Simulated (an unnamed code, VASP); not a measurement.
## One calculation of Si2W, two programs

```
CELL_PARAMETERS angstrom
4.57636 0.00000 0.00000
-2.28818 3.96325 0.00000
0.00000 0.00000 6.60421
ATOMIC_POSITIONS crystal
Si 0.83620 0.67239 0.50000
Si 0.16380 0.83620 0.83333
Si 0.67239 0.83620 0.16667
Si 0.16380 0.32761 0.50000
Si 0.83620 0.16380 0.83333
Si 0.32761 0.16380 0.16667
W 0.00000 0.50000 0.16667
W 0.50000 0.50000 0.83333
W 0.50000 0.00000 0.50000
```

Alike in both runs: functional PBEsol; k mesh 9 × 9 × 6; occupations gaussian, width 0.01 eV; no spin polarisation.

The unnamed code relaxed the structure, and its values are those at the end. VASP's run is a single point on that final structure, the one shown.

```csv
,VASP,unnamed code
version,VASP 6.6.1,unnamed code
potentials or method,"VASP PAW PBE potentials, release 64 (Si, W_sv)","scalar-relativistic, plane waves, PAW"
plane-wave cutoff (eV),520,420
valence electrons in the cell,66,66
```

|  | VASP | unnamed code | unnamed code less VASP |
| --- | --- | --- | --- |
| gap on the k mesh at the Fermi level (eV) | 0.14 | 0.14 | -0.001 |
| least direct gap on the mesh (eV) | 0.70 | 0.70 | -0.001 |
| pressure (GPa) | 0.3 | 0.0 | -0.27 |

VASP's potentials were made for PBE, not for PBEsol, and the unnamed code warns of the same on its side.

Spin-orbit coupling is off throughout.

Time and hardware:

- unnamed code: 3.8 s of wall time on 8 threads of an Intel Xeon 6975P-C (Granite Rapids), started by `dft run input.yaml --threads 8 --pin off --max-ram 24576MiB --backend cpu --events-out ev --progress --plain --runs-dir out`.

Each run was timed once on a shared host, so it is rough. The unnamed code's time covers its whole relaxation, of 2 steps. The unnamed code was a development build.
